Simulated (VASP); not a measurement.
# Hf3CuSi4O16 (a cell with a defect) in VASP: settings compared

Hf3CuSi4O16 (a cell with a defect) is run at these levels: PBE, LDA; tasks: single point.

Program: VASP 6.6.1. These are calculated values, not measurements. Logs are shortened: lines on timing, memory, paths and dates and some standing lists are left out, and cuts for length are marked.

## (1) The cell of the first run

The cell holds a defect, 24 atoms: a = 6.647 Å, b = 6.647 Å, c = 6.015 Å, α = 90.00°, β = 90.00°, γ = 90.00°.

## (2) Single point, PBE, collinear spin

INCAR

```
ALGO = Normal
EDIFF = 1E-6
ENCUT = 520
GGA = PE
GGA_COMPAT = F
ISIF = 2
ISMEAR = -1
ISPIN = 2
LASPH = T
LCHARG = T
LELF = T
LMAXMIX = 4
LORBIT = 11
LREAL = F
LVHAR = T
LWAVE = F
MAGMOM = -0.01 0 0.01 1 0 0 0 0 0.04 0.22 0.15 0.06 0.06 0.19 0.04 0.21 0.12 0.05 0.09 0.21 0.05 0.17 0.04 0.12
NBANDS = 98
NELM = 200
NUPDOWN = 3.0
PREC = Accurate
SIGMA = 0.01
```

KPOINTS

```
k-points
0
Gamma
  1 1 1
```

POSCAR

```
Hf3CuSi4O16
1.0
    6.6465279248      0.0000000000      0.0000000000
    0.0000000000      6.6465279248      0.0000000000
    0.0000000000      0.0000000000      6.0147349639
Hf Cu Si O
3 1 4 16
Direct
   -0.0002918201      0.0028669913     -0.0003354491
    0.0003523332      0.5002449219      0.2506652407
    0.5007523290      0.0009559839      0.7424968730
    0.5028877303      0.4893398642      0.5584763870
    0.0014656177      0.4964901393      0.7494639319
    0.5002593792      0.0067617152      0.2495529677
    0.0008909881     -0.0004136837      0.4974977094
    0.5018431663      0.5037326850      0.0075828209
    0.0022696016      0.8173829479      0.3154569440
    0.5017842066      0.3132590365      0.8290389473
    0.1846716902      0.4984713369      0.5657486568
    0.6844642206      0.0015826239      0.0669442646
    0.3171034587      0.0020889381      0.0660336039
    0.8160175401      0.5038704587      0.5679839705
    0.0001147322      0.1844006405      0.3176746376
    0.5002919391      0.6865214306      0.8226082923
    0.3026774077      0.5081283269      0.1582135630
    0.8167689563      0.0008457075      0.6790682958
    0.0011763454      0.6847633619      0.9273764418
    0.4979361070      0.1951645557      0.4301483531
    0.0003380918      0.3123507795      0.9281837589
    0.5017761429      0.8277819941      0.4355999431
    0.1835888347     -0.0001593008      0.6805852556
    0.6986023053      0.5070236163      0.1613835556
```

Potentials or basis: VASP PAW PBE potentials, release 64 (Hf_pv, Cu, Si, O).

Started as:

```console
$ cat potpaw_PBE.64/Hf_pv/POTCAR potpaw_PBE.64/Cu/POTCAR potpaw_PBE.64/Si/POTCAR potpaw_PBE.64/O/POTCAR > POTCAR
$ mpirun -np 1 vasp_gam > vasp.out
```

OUTCAR:

```text
EDIFF = 1E-6
   ENCUT = 520
   GGA = PE
   ISIF = 2
   ISMEAR = -1
   ISPIN = 2
   LASPH = T
   LORBIT = 11
   LREAL = F
   NELM = 200
   NUPDOWN = 3.0
   PREC = Accurate

 ion  position               nearest neighbor table
   1  1.000  0.003  1.000-  21 2.10  12 2.13  13 2.15  19 2.16  15 2.26   9 2.26  23 2.28  18 2.28
                             7 2.99   7 3.02   2 3.63   3 3.66   2 3.67   3 3.67
   2  0.000  0.500  0.251-  24 2.08  17 2.09  15 2.14   9 2.14  11 2.26  14 2.27  19 2.30  21 2.31
                             5 3.00   5 3.01   1 3.63   1 3.67
   3  0.501  0.001  0.742-  18 2.13  10 2.14  23 2.14  16 2.14  22 2.18  20 2.28  13 2.30  12 2.30
                             6 2.97   6 3.05   1 3.66   1 3.67
   4  0.503  0.489  0.558-  10 2.00  16 2.06  14 2.08  20 2.10  11 2.12  22 2.37   8 2.70
   5  0.001  0.496  0.749-  21 1.63  11 1.64  19 1.65  14 1.65   2 3.00   2 3.01
   6  0.500  0.007  0.250-  22 1.63  13 1.64  12 1.65  20 1.66   3 2.97   3 3.05
   7  0.001  1.000  0.497-   9 1.63  15 1.64  23 1.64  18 1.64   1 2.99   1 3.02
   8  0.502  0.504  0.008-  24 1.60  17 1.60  16 1.65  10 1.66   4 2.70
   9  0.002  0.817  0.315-   7 1.63   2 2.14   1 2.26
  10  0.502  0.313  0.829-   8 1.66   4 2.00   3 2.14
  11  0.185  0.498  0.566-   5 1.64   4 2.12   2 2.26
  12  0.684  0.002  0.067-   6 1.65   1 2.13   3 2.30
  13  0.317  0.002  0.066-   6 1.64   1 2.15   3 2.30
  14  0.816  0.504  0.568-   5 1.65   4 2.08   2 2.27
  15  0.000  0.184  0.318-   7 1.64   2 2.14   1 2.26
  16  0.500  0.687  0.823-   8 1.65   4 2.06   3 2.14
  17  0.303  0.508  0.158-   8 1.60   2 2.09
  18  0.817  0.001  0.679-   7 1.64   3 2.13   1 2.28
  19  0.001  0.685  0.927-   5 1.65   1 2.16   2 2.30
  20  0.498  0.195  0.430-   6 1.66   4 2.10   3 2.28
  21  0.000  0.312  0.928-   5 1.63   1 2.10   2 2.31
  22  0.502  0.828  0.436-   6 1.63   3 2.18   4 2.37
  23  0.184  1.000  0.681-   7 1.64   3 2.14   1 2.28
  24  0.699  0.507  0.161-   8 1.60   2 2.08

  LATTYP: Found a simple tetragonal cell.
 ALAT       =     6.6465279248
 C/A-ratio  =     0.9049439094

  Lattice vectors:

 A1 = (   6.6465279248,   0.0000000000,   0.0000000000)
 A2 = (   0.0000000000,   6.6465279248,   0.0000000000)
 A3 = (   0.0000000000,   0.0000000000,   6.0147349639)

Analysis of symmetry for initial positions (statically):
=====================================================================
 Subroutine PRICEL returns:
 Original cell was already a primitive cell.

 Routine SETGRP: Setting up the symmetry group for a
 simple tetragonal supercell.

 Subroutine GETGRP returns: Found  1 space group operations
 (whereof  1 operations were pure point group operations)
 out of a pool of 16 trial point group operations.

The static configuration has the point symmetry C_1 .

[... 190 lines left out ...]
  free energy    TOTEN  =      -195.11182028 eV

  energy without entropy =     -195.10751921  energy(sigma->0) =     -195.10966975

 E-fermi :   2.7815     XC(G=0): -10.8124

 val. band max:        2.7531969628   @ k =   0.0000   0.0000   0.0000
 cond. band min:       2.8098773227   @ k =   0.0000   0.0000   0.0000
 fundamental gap:      0.0566803599
 Fermi energy:         2.9810553353

 spin component 1

 k-point     1 :       0.0000    0.0000    0.0000
  band No.  band energies     occupation
      1     -26.8395      1.00000
      2     -26.7987      1.00000
      3     -26.7909      1.00000
      4     -26.7416      1.00000
      5     -26.7200      1.00000
      6     -26.6791      1.00000
[... 80 lines left out ...]
     87       9.5994      0.00000
     88       9.8093      0.00000
 Fermi energy:         2.7815488419

 spin component 2

 k-point     1 :       0.0000    0.0000    0.0000
  band No.  band energies     occupation
      1     -26.8449      1.00000
      2     -26.8054      1.00000
      3     -26.7960      1.00000
      4     -26.7259      1.00000
      5     -26.7050      1.00000
      6     -26.6841      1.00000
[... 80 lines left out ...]
     87       9.6489      0.00000
     88       9.8247      0.00000
 [bands above 88 left out]

------------------------ aborting loop because EDIFF is reached ----------------------------------------

  FORCE on cell =-STRESS in cart. coord.  units (eV):
  Direction    XX          YY          ZZ          XY          YZ          ZX
  --------------------------------------------------------------------------------------
  -------------------------------------------------------------------------------------
  Total       -2.9895786     -0.8081002      5.6805597      0.0446649     -0.7939379      0.2047796
  in kB      -18.0266236     -4.8726998     34.2527579      0.2693211     -4.7873033      1.2347846
  external PRESSURE =       3.7844782 kB  Pullay stress =       0.0000000 kB

 VOLUME and BASIS-vectors are now :
 -----------------------------------------------------------------------------
  energy-cutoff  :      520.00
  volume of cell :      265.71
      direct lattice vectors                 reciprocal lattice vectors
     6.646527925  0.000000000  0.000000000     0.150454495  0.000000000  0.000000000
     0.000000000  6.646527925  0.000000000     0.000000000  0.150454495  0.000000000
     0.000000000  0.000000000  6.014734964     0.000000000  0.000000000  0.166258365

 POSITION                                       TOTAL-FORCE (eV/Angst)
 -----------------------------------------------------------------------------------
      6.64459      0.01906      6.01272         0.098515     -0.365759     -0.112676
      0.00234      3.32489      1.50768         0.090705      0.130849      0.147627
      3.32826      0.00635      4.46592        -0.083281     -0.157944     -0.164276
      3.34246      3.25241      3.35909         0.153321      0.060815     -0.127813
      0.00974      3.29994      4.50783         0.069286      0.472913     -0.162224
      3.32499      0.04494      1.50099        -0.001538      0.132825     -0.077332
[... 16 lines left out ...]
      1.22023      6.64547      4.09354         0.251608      0.031320     -0.562253
      4.64328      3.36995      0.97068         0.157563     -0.080142     -0.335983
 -----------------------------------------------------------------------------------
    total drift:                                0.000023      0.000832      0.000334

  FREE ENERGIE OF THE ION-ELECTRON SYSTEM (eV)
  ---------------------------------------------------
  free  energy   TOTEN  =      -195.1118202803 eV

  energy  without entropy=     -195.1075192126  energy(sigma->0) =     -195.10966975

 total charge

# of ion       s       p       d       tot
------------------------------------------
    1        0.262   6.619   1.300   8.180
    2        0.266   6.621   1.333   8.219
    3        0.264   6.617   1.297   8.178
    4        0.260   0.346   8.922   9.528
    5        0.660   0.996   0.000   1.656
    6        0.663   0.982   0.000   1.644
[... 16 lines left out ...]
   23        1.548   3.612   0.000   5.160
   24        1.559   3.576   0.000   5.134
--------------------------------------------------
tot         28.526  81.423  12.852 122.801

 magnetization (x)

# of ion       s       p       d       tot
------------------------------------------
    1       -0.001  -0.002  -0.011  -0.014
    2       -0.001  -0.001  -0.005  -0.006
    3       -0.001  -0.004   0.016   0.011
    4       -0.005  -0.003   0.885   0.877
    5        0.002   0.002   0.000   0.004
    6       -0.003   0.005   0.000   0.002
[... 16 lines left out ...]
   23        0.001   0.041   0.000   0.041
   24        0.002   0.122   0.000   0.125
--------------------------------------------------
tot          0.045   1.745   0.885   2.675
```

OSZICAR:

```text
N       E                     dE             d eps       ncg     rms          rms(c)
DAV:   1     0.207909126498E+04    0.20791E+04   -0.87594E+04   400   0.174E+03
DAV:   2     0.325230382748E+02   -0.20466E+04   -0.19018E+04   490   0.499E+02
[... 25 lines left out ...]
DAV:  28    -0.195111826648E+03   -0.73471E-04   -0.11955E-04   544   0.800E-02    0.924E-02
DAV:  29    -0.195111820452E+03    0.61963E-05   -0.41518E-05   528   0.432E-02    0.293E-02
DAV:  30    -0.195111822892E+03   -0.24405E-05   -0.60479E-06   304   0.231E-02    0.564E-02
DAV:  31    -0.195111821127E+03    0.17653E-05   -0.27371E-06   296   0.159E-02    0.416E-02
DAV:  32    -0.195111819688E+03    0.14388E-05   -0.94100E-06   320   0.236E-02    0.498E-03
DAV:  33    -0.195111820280E+03   -0.59190E-06   -0.80837E-07   264   0.479E-03
   1 F= -.19511182E+03 E0= -.19510967E+03  d E =-.430107E-02  mag=     3.0000
```

Wall time 4.4 min (1 thread of Intel Xeon (Emerald Rapids), shared host); peak memory 0.45 GiB.

Results:

```
Free energy                                           : -195.1118 eV
Pressure                                              : 0.4 GPa
Largest force                                         : 0.737 eV/Å
Net moment                                            : 3.00 μB per cell
Site moments                                          : Hf -0.01, +0.01 (each value once); Cu +0.88; Si +0.00, -0.00, -0.01 (each value once); O +0.04, +0.22, +0.15, +0.06, +0.19, +0.20, +0.13, +0.05, +0.09, +0.21, +0.17, +0.12 (each value once) μB
Valence electrons inside the program's atomic spheres : Hf 8.18, 8.22 (each value once); Cu 9.53; Si 1.66, 1.64, 1.65, 1.67; O 5.16, 5.11, 5.09, 5.15, 5.08, 5.17, 5.13, 5.14, 5.07 (each value once)
```

Forces on the atoms (eV/Å):
```
Hf   0.099 -0.366 -0.113
Hf   0.091  0.131  0.148
Hf  -0.083 -0.158 -0.164
Cu   0.153  0.061 -0.128
Si   0.069  0.473 -0.162
Si  -0.002  0.133 -0.077
Si   0.042 -0.010  0.142
Si  -0.174  0.055  0.148
O   -0.036 -0.189  0.620
O    0.013 -0.178  0.536
O    0.388 -0.415  0.141
O    0.395  0.084  0.498
O   -0.434  0.102  0.487
O   -0.453  0.228  0.133
O   -0.016  0.183  0.558
O   -0.025  0.259  0.321
O   -0.115 -0.103 -0.317
O   -0.262  0.048 -0.570
O   -0.050  0.374 -0.595
O    0.076 -0.327 -0.040
O   -0.056 -0.411 -0.608
O   -0.029  0.074 -0.057
O    0.252  0.031 -0.562
O    0.158 -0.080 -0.336
```

Stress tensor (GPa, compression positive):
```
-1.80  0.03  0.12
 0.03 -0.49 -0.48
 0.12 -0.48  3.43
```

Caveat: the k points lie up to 1.04 Å⁻¹ apart, too coarse for converged energies, forces and pressures; spin-orbit coupling is left out, which moves the levels of the heavy elements; the total moment is fixed, so each spin has its own Fermi level and the state may be an excited one.

## (3) Single point, LDA

INCAR

```
PREC     = Accurate       # precision mode
ENCUT    = 520            # plane-wave cutoff, eV
EDIFF    = 1E-6           # SCF threshold, eV
ISMEAR   = -1             # smearing method
SIGMA    = 0.01           # smearing width, eV
LREAL    = F              # projectors in reciprocal space
LASPH    = T              # aspherical terms in the spheres
NELM     = 120            # most SCF steps
ALGO     = Normal         # electronic algorithm
ISIF     = 2              # what is computed and relaxed
LWAVE    = F              # write WAVECAR
LCHARG   = F              # write CHGCAR
NELECT   = 154.0        
NBANDS   = 94             # bands
GGA_COMPAT= F
```

KPOINTS

```
Automatic mesh
0
Gamma
  1 1 1
  0.25 0.25 0.25
```

POSCAR

```
Hf3CuSi4O16
1.0
    6.6465279248      0.0000000000      0.0000000000
    0.0000000000      6.6465279248      0.0000000000
    0.0000000000      0.0000000000      6.0147349639
Hf Cu Si O
3 1 4 16
Direct
   -0.0017555038      0.0005132765      0.0025143624
   -0.0043133456      0.4992811094      0.2559603926
    0.4996366488     -0.0004560280      0.7527323274
    0.4827714025      0.5012007396      0.4422288530
    0.0064639633      0.5001026711      0.7505935890
    0.4982728071      0.0012800663      0.2522369315
   -0.0005684885     -0.0004733476      0.5026354031
    0.4978161557      0.5005755731     -0.0092025543
    0.0005274588      0.8172047082      0.3198866529
    0.5057835686      0.3017286514      0.8404197271
    0.1895259000      0.4992812512      0.5644553306
    0.6878081322      0.0018723142      0.0783260547
    0.3124305469      0.0009247685      0.0730953944
    0.8282552620      0.5018935575      0.5649707372
    0.0012213637      0.1831177473      0.3214217986
    0.5097766329      0.7005065095      0.8434217421
    0.3022461294      0.5027337797      0.1592432565
    0.8162752082     -0.0005153456      0.6835487512
   -0.0030784299      0.6841930216      0.9327440389
    0.4971909155      0.1843219375      0.4353088548
   -0.0016213221      0.3153195139      0.9318128870
    0.4942874050      0.8183139452      0.4357643726
    0.1816133411     -0.0014559333      0.6853509769
    0.6786242858      0.4965486125      0.1842545496
```

Potentials or basis: VASP PAW LDA potentials, release 64 (Hf_pv, Cu, Si, O).

Started as:

```console
$ cat potpaw_LDA.64/Hf_pv/POTCAR potpaw_LDA.64/Cu/POTCAR potpaw_LDA.64/Si/POTCAR potpaw_LDA.64/O/POTCAR > POTCAR
$ mpirun -np 1 vasp_std > vasp.out
```

Run time: 8.4 min. Hardware: 1 thread of Intel Xeon (Emerald Rapids), shared host; peak memory 0.32 GiB.

The run converged. Its results:

* Free energy: -214.5703 eV
* Largest force: 0.524 eV/Å

Forces on the atoms (eV/Å):
```
Hf   0.084 -0.084  0.017
Hf   0.006  0.088  0.068
Hf   0.037  0.119  0.070
Cu  -0.054 -0.067 -0.242
Si  -0.145  0.047  0.029
Si  -0.044  0.018  0.018
Si   0.029 -0.025 -0.014
Si   0.123 -0.099  0.053
O   -0.022 -0.047 -0.212
O   -0.110 -0.302  0.069
O   -0.064  0.045 -0.243
O    0.070 -0.028 -0.241
O   -0.064 -0.003 -0.200
O    0.421 -0.047 -0.307
O   -0.013  0.046 -0.252
O   -0.157  0.313 -0.018
O   -0.146 -0.045  0.222
O   -0.040  0.025  0.234
O    0.047  0.072  0.197
O   -0.066 -0.209  0.132
O    0.003 -0.081  0.231
O    0.038  0.147  0.102
O   -0.005  0.029  0.203
O    0.074  0.087  0.084
```

Levels at points of the mesh, in eV from the Fermi level:
| k point | band 74 | band 75 | band 76 | band 77 | band 78 | band 79 | band 80 | band 81 |
| --- | --- | --- | --- | --- | --- | --- | --- | --- |
| (0.25, 0.25, 0.25) | -0.58 | -0.37 | -0.21 | -0.09 | 0.09 | 4.90 | 5.07 | 5.38 |

Caveat: the cell carries a net charge on a neutralising background, which shifts energy and pressure; the cell is charged against a uniform background, so pressure and absolute levels hang on convention; spin-orbit coupling is left out, which moves the levels of the heavy elements.
